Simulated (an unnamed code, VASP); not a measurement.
**One calculation of SnO, two programs**

Contents of INCAR:

```
SYSTEM = SnO
PREC = Accurate
ENCUT = 520
EDIFF = 1E-6
ISMEAR = 0
SIGMA = 0.15
LREAL = .False.
LASPH = .True.
NELM = 60
ALGO = Normal
ISIF = 2
LWAVE = .False.
LCHARG = .False.
GGA = PS
NBANDS = 28
```

File KPOINTS:

```
regular mesh
0
Gamma
  12 12 10
  0 0 0
```

POSCAR

```
SnO
1.0
    3.8298120653      0.0000000000      0.0000000000
    0.0000000000      3.8298120653      0.0000000000
    0.0000000000      0.0000000000      4.5000291768
Sn O
2 2
Direct
    0.0000000000      0.5000000000      0.2425296443
    0.5000000000      0.0000000000      0.7574703557
    0.0000000000      0.0000000000      0.0000000000
    0.5000000000      0.5000000000      0.0000000000
```

Input for the unnamed code:

```yaml
crystal:
  lattice:
    - [3.8298120653, 0.0, 0.0]
    - [0.0, 3.8298120653, 0.0]
    - [0.0, 0.0, 4.5000291768]
  atoms:
    - { symbol: Sn, position: [0.0, 0.5, 0.2425296443] }
    - { symbol: Sn, position: [0.5, 0.0, 0.7574703557] }
    - { symbol: O, position: [0.0, 0.0, 0.0] }
    - { symbol: O, position: [0.5, 0.5, 0.0] }
basis:
  ecutwfc: 520.0
kpoints:
  mp_grid: { grid: [12, 12, 10] }
hamiltonian:
  xc: pbesol
scf:
  occupations: { method: gaussian, width: 0.15 }
output:
  forces: true
  stress: true
  eigenvalues: true
```

Alike in both runs: task single point; functional PBEsol; k mesh 12 × 12 × 10; occupations gaussian, width 0.15 eV; no spin polarisation.

|  | VASP | unnamed code |
| --- | --- | --- |
| version | VASP 6.6.1 | unnamed code |
| potentials or method | VASP PAW PBE potentials, release 64 (Sn_d, O) | scalar-relativistic, plane waves, PAW |
| plane-wave cutoff (eV) | 520 | 520 |
| valence electrons in the cell | 40 | 40 |

The unnamed code gave:

```
gap on the k mesh at the Fermi level (eV)                     : none
pressure (GPa)                                                : 3.2
traceless stress, the component that is largest in VASP (GPa) : 2.22
rms of the force components (eV/Å)                            : 0.309
```

Q: Estimate VASP's values.

A: gap on the k mesh at the Fermi level (eV): none; pressure (GPa): 3.6; traceless stress, the component that is largest in VASP (GPa): 2.19; rms of the force components (eV/Å): 0.348.

VASP's potentials were made for PBE, not for PBEsol. Atom by atom the forces differ by 0.040 eV/Å (rms over components). A gap of «none» marks a metal or a gap that the smearing closes.

Cost of the runs:

|  | unnamed code | VASP |
| --- | --- | --- |
| wall time | 16 s | not given |
| run on | 1 thread | 1 core |
| processor | Intel Xeon Platinum 8259CL (Skylake/Cascade Lake) | Intel Xeon 6975P-C (Granite Rapids) |
| launch command | `dft run input.yaml --threads 1 --pin off --max-ram 2048MiB --backend cpu --events-out ev --progress --plain --runs-dir out` | `mpirun -np 1 vasp_std > vasp.out` |

Each time is that of a single run on a host shared with other jobs, which can slow it. A run may also have computed things that aren't shown. The unnamed code was a development build.
